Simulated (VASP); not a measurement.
## B5W2: single point with PBEsol

B5W2:

```
CELL_PARAMETERS angstrom
-1.53939 -2.66630 0.00000
1.53939 -2.66630 0.00000
0.00000 1.77753 14.13228
ATOMIC_POSITIONS crystal
B 0.09269 0.09269 0.27808
B 0.59269 0.59269 0.77808
B 0.40731 0.40731 0.22192
B 0.90731 0.90731 0.72192
B 0.16553 0.16553 0.49658
B 0.66553 0.66553 0.99658
B 0.33447 0.33447 0.00342
B 0.83447 0.83447 0.50342
B 0.25000 0.25000 0.75000
B 0.75000 0.75000 0.25000
W 0.03830 0.03830 0.11489
W 0.53830 0.53830 0.61489
W 0.46170 0.46170 0.38511
W 0.96170 0.96170 0.88511
```

- Program: VASP 6.6.1
- Task: single point
- Functional: PBEsol
- Potentials or basis: VASP PAW PBE potentials, release 64 (B, W_sv)
- Cutoff: 520 eV
- k mesh: 14 × 14 × 3
- Occupations: gaussian, width 0.15 eV
- Spin: no spin polarisation

The pressure is 0.8 GPa, the largest force is 0.014 eV/Å and the band gap on the k mesh is zero (bands 43 and 44 overlap by 3.37 eV).

Forces in eV/Å, atoms in the order of the input:
```
B    0.000 -0.001 -0.014
B    0.000 -0.001 -0.014
B    0.000  0.001  0.014
B    0.000  0.001  0.014
B    0.000  0.002 -0.002
B    0.000  0.002 -0.002
B    0.000 -0.002  0.002
B    0.000 -0.002  0.002
B    0.000  0.000  0.000
B    0.000  0.000  0.000
W    0.000  0.000 -0.009
W    0.000  0.000 -0.009
W    0.000  0.000  0.009
W    0.000  0.000  0.009
```

Stress tensor (GPa, compression positive):
```
0.76 0.00 0.00
0.00 0.80 0.06
0.00 0.06 0.75
```

Levels at points of the mesh, in eV from the Fermi level:
```csv
k point,band 40,band 41,band 42,band 43,band 44,band 45
"(0.00, 0.00, 0.00)",-2.19,-2.19,-2.11,-2.11,-2.00,-0.65
"(0.50, 0.00, 0.00)",-0.91,-0.85,-0.85,1.37,1.37,1.76
"(0.00, 0.50, 0.00)",-0.91,-0.85,-0.85,1.37,1.37,1.76
"(0.50, 0.50, 0.00)",-1.34,0.30,0.32,0.50,0.79,1.21
```

Wall time 10 min on 2 MPI ranks on AMD EPYC 9R45 96-Core Processor (Zen 5), on a shared host, peak memory 1.2 GiB a rank.

Caveat: the PAW data sets were made with another functional, which shifts forces and pressure a little; spin-orbit coupling is left out, which moves the levels of the heavy elements.
